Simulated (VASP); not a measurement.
Input of a VASP 6.6.1 run:

File INCAR:

```
  PREC = Accurate
  ENCUT = 690
  EDIFF = 1E-7
  ISMEAR = 0
  SIGMA = 0.1
  LREAL = F
  LASPH = T
  NELM = 120
  ALGO = Normal
  ISIF = 3
  LWAVE = F
  LCHARG = F
  GGA = PE
  IBRION = 2
  NSW = 90
  EDIFFG = -0.04
  GGA_COMPAT = F
  NELMIN = 4
```

File KPOINTS:

```
Automatic mesh
0
Gamma
  6 6 6
```

File POSCAR:

```
Fe
1.0
    0.0000000000      2.3755431895      2.3755431895
    2.3755431895      0.0000000000      2.3755431895
    2.3755431895      2.3755431895      0.0000000000
Fe
2
Direct
    0.5000000000      0.5000000000      0.5000000000
    0.7500000000      0.7500000000      0.7500000000
```

Potentials or basis: VASP PAW PBE potentials, release 64 (Fe_sv).

Run with:

```console
$ cat potpaw_PBE.64/Fe_sv/POTCAR > POTCAR
$ mpirun -np 1 vasp_std > vasp.out
```

**Question.** What does it give for the band gap on the k mesh?

**Answer.** Zero (bands 16 and 17 overlap by 0.68 eV).

**Question.** Predict the space group after relaxing (to 0.1 Å).

**Answer.** Fd-3m (No. 227).

**Question.** Predict the relaxed volume.

**Answer.** 14.35 Å³/atom.

The path:
| step | energy change (eV) | largest force (eV/Å) | pressure (GPa) | volume (Å³) |
| --- | --- | --- | --- | --- |
| 1 | 0.0000 | 0.0000 | 12.90 | 26.81 |
| 2 | 0.0329 | 0.0000 | -11.93 | 31.22 |
| 3 | -0.0701 | 0.0000 | -0.20 | 28.69 |

Caveat: the k points lie up to 0.37 Å⁻¹ apart in the final cell, too coarse for converged energies and pressures of a metal; the run has no spin polarisation. Spin polarisation is off, so any magnetic state and its effect on volume and gap are missing.

Timing: the PBE cell relaxation behind this (2 atoms in its input) needed 49 s of wall time on one MPI rank of Intel Xeon Platinum 8488C (Sapphire Rapids). The host was shared with other jobs, which can slow a run.
